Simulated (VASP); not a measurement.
Na: relaxation of cell and atoms with r2SCAN

Na:

```
Na
1.0
    -2.11271    2.11271    2.11271
     2.11271   -2.11271    2.11271
     2.11271    2.11271   -2.11271
Na
1
Direct
  0.00000 0.00000 0.00000
```

```
Program                : VASP 6.6.1
Task                   : relaxation of cell and atoms
Functional             : r2SCAN
Potentials or basis    : VASP PAW PBE potentials, release 64 (Na_pv)
Cutoff                 : 550 eV
k mesh                 : 8 × 8 × 8
Occupations            : fermi-dirac, width 0.05 eV
Spin                   : no spin polarisation
Dipole correction      : no
Further INCAR settings : ALGO = Normal; EDIFF = 1e-07; IBRION = 2; EDIFFG = -0.03; NSW = 50; ISIF = 3
```

The pressure after relaxing is 0.1 GPa and the band gap on the k mesh is zero (an odd number of electrons rules out a gap without spin polarisation).

Final structure:
```yaml
crystal:
  lattice:
    - [-2.11271, 2.11271, 2.11271]
    - [2.11271, -2.11271, 2.11271]
    - [2.11271, 2.11271, -2.11271]
  atoms:
    - { symbol: Na, position: [0.00000, 0.00000, 0.00000] }
```

Levels at points of the mesh, in eV from the Fermi level:
| k point | band 1 | band 2 | band 3 | band 4 | band 5 | band 6 | band 7 |
| --- | --- | --- | --- | --- | --- | --- | --- |
| (0.00, 0.00, 0.00) | -26.11 | -26.11 | -26.11 | -3.54 | 12.22 | 12.22 | 12.22 |
| (0.50, 0.00, 0.00) | -26.14 | -26.12 | -26.11 | 0.64 | 1.33 | 8.51 | 9.82 |
| (0.50, 0.50, 0.50) | -26.14 | -26.14 | -26.14 | 4.59 | 4.59 | 5.16 | 5.16 |

Run time: 55 s on 1 thread of Intel(R) Xeon(R) Processor (Emerald Rapids) (shared host), peak memory 0.15 GiB.

Caveat: the PAW data sets were made with another functional, which shifts forces and pressure a little.
